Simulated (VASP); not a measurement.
# LaO4 (I4/mmm) in VASP: further runs

Runs on LaO4. Level: PBE. Tasks: single point, relaxation of cell and atoms.

Program: VASP 6.6.1. These are calculated values, not measurements. Logs are shortened: lines on timing, memory, paths and dates and some standing lists are left out, and cuts for length are marked.

## 1. The cell of the first run

Symmetry: I4/mmm, No. 139, tetragonal system. Conventional cell: a = 4.391 Å, b = 4.391 Å, c = 6.203 Å, α = 90.00°, β = 90.00°, γ = 90.00°. La (site symmetry 4/mmm) has 18 O at 2.49 to 3.16 Å within 3.3 Å. O (site symmetry -4m2) has 14 O at 2.39 to 3.11 Å and 4 La at 2.69 Å within 3.2 Å. Within 1.6 Å of O (site symmetry 4mm) lie 1 O at 1.22 Å.

The cell was generated, and may not be a known phase.

## 2. Single point, PBE

Contents of INCAR:

```
SYSTEM = LaO4
PREC     = Accurate       ! precision mode
ENCUT    = 520            ! plane-wave cutoff, eV
EDIFF    = 1E-6           ! SCF threshold, eV
ISMEAR   = 0              ! smearing method
SIGMA    = 0.1            ! smearing width, eV
LREAL    = .FALSE.        ! projectors in reciprocal space
LASPH    = .TRUE.         ! aspherical terms in the spheres
NELM     = 60             ! most SCF steps
ALGO     = Normal         ! electronic algorithm
ISIF     = 2              ! what is computed and relaxed
LWAVE    = .FALSE.        ! write WAVECAR
LCHARG   = .FALSE.        ! write CHGCAR
GGA      = PE             ! functional
NBANDS   = 26             ! bands
```

Contents of KPOINTS:

```
regular mesh
0
G
  6 6 6
  0 0 0
```

Contents of POSCAR:

```
LaO4
1.0
   -2.1955871839      2.1955871839      3.1014566935
    2.1955871839     -2.1955871839      3.1014566935
    2.1955871839      2.1955871839     -3.1014566935
La O
1 4
Direct
    0.0000000000      0.0000000000      0.0000000000
    0.7500000000      0.2500000000      0.5000000000
    0.2500000000      0.7500000000      0.5000000000
    0.4016675442      0.4016675442      0.0000000000
    0.5983324558      0.5983324558      0.0000000000
```

Potentials or basis: VASP PAW PBE potentials, release 64 (La, O).

Launch:

```sh
> cat potpaw_PBE.64/La/POTCAR potpaw_PBE.64/O/POTCAR > POTCAR
> mpirun -np 1 vasp_std > vasp.out
```

OUTCAR:

```text
SYSTEM = LaO4
   PREC = Accurate
   ENCUT = 520
   EDIFF = 1E-6
   ISMEAR = 0
   LREAL = .FALSE.
   LASPH = .TRUE.
   NELM = 60
   ISIF = 2
   GGA = PE

 ion  position               nearest neighbor table
   1  0.000  0.000  0.000-   4 2.49   5 2.49   2 2.69   3 2.69   2 2.69   3 2.69   2 2.69   3 2.69
                             2 2.69   3 2.69
   2  0.750  0.250  0.500-   1 2.69   1 2.69   1 2.69   1 2.69
   3  0.250  0.750  0.500-   1 2.69   1 2.69   1 2.69   1 2.69
   4  0.402  0.402  0.000-   5 1.22   1 2.49
   5  0.598  0.598  0.000-   4 1.22   1 2.49

  LATTYP: Found a body centered tetragonal cell.
 ALAT       =     4.3911743678
 C/A-ratio  =     1.4125864444

  Lattice vectors:

 A1 = (  -2.1955871839,   2.1955871839,   3.1014566935)
 A2 = (   2.1955871839,  -2.1955871839,   3.1014566935)
 A3 = (   2.1955871839,   2.1955871839,  -3.1014566935)

Analysis of symmetry for initial positions (statically):
=====================================================================
 Subroutine PRICEL returns:
 Original cell was already a primitive cell.

 Routine SETGRP: Setting up the symmetry group for a
 body centered tetragonal supercell.

 Subroutine GETGRP returns: Found 16 space group operations
 (whereof 16 operations were pure point group operations)
 out of a pool of 16 trial point group operations.

The static configuration has the point symmetry D_4h.

Analysis of symmetry for dynamics (positions and initial velocities):
=====================================================================
 Subroutine PRICEL returns:
 Original cell was already a primitive cell.

 Routine SETGRP: Setting up the symmetry group for a
 body centered tetragonal supercell.

 Subroutine GETGRP returns: Found 16 space group operations
 (whereof 16 operations were pure point group operations)
 out of a pool of 16 trial point group operations.

The dynamic configuration has the point symmetry D_4h.

 Subroutine INISYM returns: Found 16 space group operations
 (whereof 16 operations are pure point group operations),
 and found     1 'primitive' translations

----------------------------------------------------------------------------------------

                                     Primitive cell

  volume of cell :      59.8036

  direct lattice vectors                    reciprocal lattice vectors
    -2.195587184  2.195587184  3.101456693     0.000000000  0.227729513  0.161214568
     2.195587184 -2.195587184  3.101456693     0.227729513  0.000000000  0.161214568
     2.195587184  2.195587184 -3.101456693     0.227729513  0.227729513  0.000000000

  length of vectors
     4.388648970  4.388648970  4.388648970     0.279017684  0.279017684  0.322058166

  position of ions in fractional coordinates (direct lattice)
     0.000000000  0.000000000  0.000000000
     0.750000000  0.250000000  0.500000000
     0.250000000  0.750000000  0.500000000
     0.401667544  0.401667544  0.000000000
     0.598332456  0.598332456  0.000000000

  ion indices of the primitive-cell ions
   primitive index   ion index
                 1           1
                 2           2
                 3           3
                 4           4
                 5           5

----------------------------------------------------------------------------------------

 KPOINTS: regular mesh

Automatic generation of k-mesh.
 Grid dimensions read from file:
 generate k-points for:    6    6    6

 Generating k-lattice:

  Cartesian coordinates                     Fractional coordinates (reciprocal lattice)
     0.000000000  0.037954919  0.026869095     0.166666667  0.000000000 -0.000000000
     0.037954919  0.000000000  0.026869095     0.000000000  0.166666667 -0.000000000
     0.037954919  0.037954919  0.000000000     0.000000000  0.000000000  0.166666667

  Length of vectors
     0.046502947  0.046502947  0.053676361

  Shift w.r.t. Gamma in fractional coordinates (k-lattice)
     0.000000000  0.000000000  0.000000000

 Subroutine IBZKPT returns following result:
 ===========================================

 Found     30 irreducible k-points:

 Following reciprocal coordinates:
            Coordinates               Weight
  0.000000  0.000000  0.000000      1.000000
  0.166667  0.000000 -0.000000      8.000000
  0.333333 -0.000000  0.000000      8.000000
  0.500000 -0.000000  0.000000      4.000000
  0.166667  0.166667 -0.000000      8.000000
  0.333333  0.166667  0.000000     16.000000
[... 16 lines left out ...]
 -0.333333 -0.333333  0.166667      8.000000
 -0.166667 -0.333333  0.166667      8.000000
 [... further k-points ...]
   k-points           NKPTS =     30   k-points in BZ     NKDIM =     30   number of bands    NBANDS=     26
   number of dos      NEDOS =    301   number of ions     NIONS =      5
   total plane-waves  NPLWV =  46656
   dimension x,y,z NGX =    36 NGY =   36 NGZ =   36
   dimension x,y,z NGXF=    72 NGYF=   72 NGZF=   72
   ions per type =               1   4
   NGX,Y,Z   is equivalent  to a cutoff of  13.64, 13.64, 13.64 a.u.
   NGXF,Y,Z  is equivalent  to a cutoff of  27.27, 27.27, 27.27 a.u.
 SYSTEM =  LaO4
   PREC   = accura    normal or accurate (medium, high low for compatibility)
   ISTART =      0    job   : 0-new  1-cont  2-samecut
   ICHARG =      2    charge: 1-file 2-atom 10-const
   ISPIN  =      1    spin polarized calculation?
   LNONCOLLINEAR =      F non collinear calculations
   LSORBIT =      F    spin-orbit coupling
   LASPH  =      T    aspherical Exc in radial PAW
   ENCUT  =  520.0 eV  38.22 Ry    6.18 a.u.   8.16  8.16  8.16*2*pi/ulx,y,z
   NELM   =     60;   NELMIN=  2; NELMDL= -5     # of ELM steps
   EDIFF  = 0.1E-05   stopping-criterion for ELM
   LREAL  =      F    real-space projection
   EDIFFG = 0.1E-04   stopping-criterion for IOM
   NSW    =      0    number of steps for IOM
   IBRION =     -1    ionic relax: 0-MD 1-quasi-New 2-CG
   NFREE  =      0    steps in history (QN), initial steepest desc. (CG)
   ISIF   =      2    stress and relaxation
   ISYM   =      2    0-nonsym 1-usesym 2-fastsym
   POTIM  = 0.5000    time-step for ionic-motion
   TEBEG  =    0.0;   TEEND  =   0.0 temperature during run
   PSTRESS=    0.0 pullay stress
   NELECT =      35.0000    total number of electrons
   NUPDOWN=      -1.0000    fix difference up-down
   EMIN   =  10.00;   EMAX   =-10.00  energy-range for DOS
   EFERMI =   0.00;   METHOD = LEGACY
   ISMEAR =     0;   SIGMA  =   0.10  broadening in eV -4-tet -1-fermi 0-gaus
   EFERMI_NEDOS =   21; number of points for ismear=-14 and -15
   IALGO  =     38    algorithm
   IMIX   =      4    mixing-type and parameters
     AMIX     =   0.40;   BMIX     =  1.00
     AMIX_MAG =   1.60;   BMIX_MAG =  1.00
  volume/ion in A,a.u.               =      11.96        80.71
  Fermi-wavevector in a.u.,A,eV,Ry     =   1.369373  2.587740 25.513412  1.875183
  Thomas-Fermi vector in A             =   2.495254
   LORBIT       =      0    0 simple, 1 ext, 2 COOP (PROOUT), +10 PAW based schemes
   GGA     = PE    functional components
   LHFCALC =     F    Hartree Fock is set to
   AEXX    =    0.0000 exact exchange contribution
   IVDW    =     0    specifies the selected vdW correction
   LEPSILON=     F    determine dielectric tensor
   LRPA    =     F    only Hartree local field effects (RPA)
 non-spin polarized calculation
 Gauss-broadening in eV      SIGMA  =   0.10
  energy-cutoff  :      520.00
  volume of cell :       59.80
 maximum number of plane-waves:      1639
 NGX is ok and might be reduce to    36

 number of electron      34.9999994 magnetization

 Free energy of the ion-electron system (eV)
  ---------------------------------------------------
  ext. energy  EPLUGINS =         0.00000000
  ---------------------------------------------------
  free energy    TOTEN  =       -30.56623961 eV

  energy without entropy =      -30.54877945  energy(sigma->0) =      -30.55750953

 E-fermi :   5.8184     XC(G=0): -11.0542

 val. band max:        5.8182134422   @ k =   0.3333   0.1667   0.1667
 cond. band min:       5.8681431666   @ k =   0.3333   0.1667   0.0000
 fundamental gap:      0.0499297244
 Fermi energy:         5.8184423301

 k-point     1 :       0.0000    0.0000    0.0000
  band No.  band energies     occupation
      1     -25.3236      2.00000
      2     -21.4404      2.00000
      3     -10.4150      2.00000
      4     -10.3596      2.00000
      5      -9.8399      2.00000
      6      -8.7759      2.00000
[... 18 lines left out ...]
     25       9.8320      0.00000
     26       9.8321      0.00000

 k-point     2 :       0.1667    0.0000   -0.0000
  band No.  band energies     occupation
      1     -25.3049      2.00000
      2     -21.4518      2.00000
      3     -10.6756      2.00000
      4     -10.2920      2.00000
      5      -9.8732      2.00000
      6      -8.7950      2.00000
[... 18 lines left out ...]
     25       9.7923      0.00000
     26       9.8208      0.00000

 k-point     3 :       0.3333   -0.0000    0.0000
  band No.  band energies     occupation
      1     -25.2673      2.00000
      2     -21.4755      2.00000
      3     -11.0361      2.00000
      4     -10.4565      2.00000
      5      -9.5909      2.00000
      6      -8.8324      2.00000
[... 18 lines left out ...]
     25       9.8303      0.00000
     26       9.8778      0.00000

 k-point     4 :       0.5000   -0.0000    0.0000
  band No.  band energies     occupation
      1     -25.2482      2.00000
      2     -21.4875      2.00000
      3     -11.1767      2.00000
      4     -10.5997      2.00000
      5      -9.1206      2.00000
      6      -9.0028      2.00000
[... 18 lines left out ...]
     25       9.8692      0.00000
     26       9.9402      0.00000
[... 496 lines left out ...]
      1     -25.2428      2.00000
      2     -21.4813      2.00000
      3     -11.5353      2.00000
      4     -10.6631      2.00000
      5      -8.9436      2.00000
      6      -8.8985      2.00000
[... 18 lines left out ...]
     25       9.7639      0.00000
     26       9.9317      0.00000

 k-point    23 :      -0.3333   -0.3333    0.1667
  band No.  band energies     occupation
      1     -25.2427      2.00000
      2     -21.4782      2.00000
      3     -11.7016      2.00000
      4     -10.5151      2.00000
      5      -9.1043      2.00000
      6      -8.5163      2.00000
[... 18 lines left out ...]
     25       9.7589      0.00000
     26       9.9138      0.00000

 k-point    24 :      -0.1667   -0.3333    0.1667
  band No.  band energies     occupation
      1     -25.2650      2.00000
      2     -21.4777      2.00000
      3     -11.3381      2.00000
      4     -10.1963      2.00000
      5      -9.1434      2.00000
      6      -8.8916      2.00000
[... 18 lines left out ...]
     25       9.8006      0.00000
     26       9.8500      0.00000

 [... further k-points ...]
[... 5 lines left out ...]
  --------------------------------------------------------------------------------------
  -------------------------------------------------------------------------------------
  Total        0.0688644      0.0688644      1.1878783      0.0000000      0.0000000      0.0000000
  in kB        1.8449221      1.8449221     31.8240484      0.0000000      0.0000000      0.0000000
  external PRESSURE =      11.8379642 kB  Pullay stress =       0.0000000 kB

 VOLUME and BASIS-vectors are now :
 -----------------------------------------------------------------------------
  energy-cutoff  :      520.00
  volume of cell :       59.80
      direct lattice vectors                 reciprocal lattice vectors
    -2.195587184  2.195587184  3.101456693     0.000000000  0.227729513  0.161214568
     2.195587184 -2.195587184  3.101456693     0.227729513  0.000000000  0.161214568
     2.195587184  2.195587184 -3.101456693     0.227729513  0.227729513  0.000000000

 POSITION                                       TOTAL-FORCE (eV/Angst)
 -----------------------------------------------------------------------------------
      0.00000      0.00000      0.00000        -0.000000     -0.000000     -0.000000
      0.00000      2.19559      1.55073        -0.000000     -0.000000     -0.000000
      2.19559      0.00000      1.55073        -0.000000     -0.000000     -0.000000
      0.00000      0.00000      2.49151         0.000000      0.000000     -1.155360
      0.00000      0.00000      3.71140        -0.000000     -0.000000      1.155360
 -----------------------------------------------------------------------------------
    total drift:                               -0.000000      0.000000     -0.000000

  FREE ENERGIE OF THE ION-ELECTRON SYSTEM (eV)
  ---------------------------------------------------
  free  energy   TOTEN  =       -30.5662396120 eV

  energy  without entropy=      -30.5487794457  energy(sigma->0) =      -30.55750953
```

Wall time 1.9 min (1 thread of Intel Xeon 8259CL, shared host); peak memory 0.23 GiB.

Results:

```
Free energy            : -30.5662 eV
Pressure               : 1.2 GPa
Largest force          : 1.155 eV/Å
Band gap on the k mesh : zero (an odd number of electrons rules out a gap without spin polarisation)
```

Forces on the atoms (eV/Å):
```
La   0.000  0.000  0.000
O    0.000  0.000  0.000
O    0.000  0.000  0.000
O    0.000  0.000 -1.155
O    0.000  0.000  1.155
```

Stress tensor (GPa, compression positive):
```
0.18 0.00 0.00
0.00 0.18 0.00
0.00 0.00 3.18
```

Caveat: the standard files for N, O and F lose accuracy on very short bonds; spin-orbit coupling is left out, which moves the levels of the heavy elements; an odd number of electrons without spin polarisation forces a metal; a magnetic or distorted state may lie lower.

(Part 1 of 2 ends here.)

The gap in the log of VASP goes by the Fermi energy; the results here count the filled bands.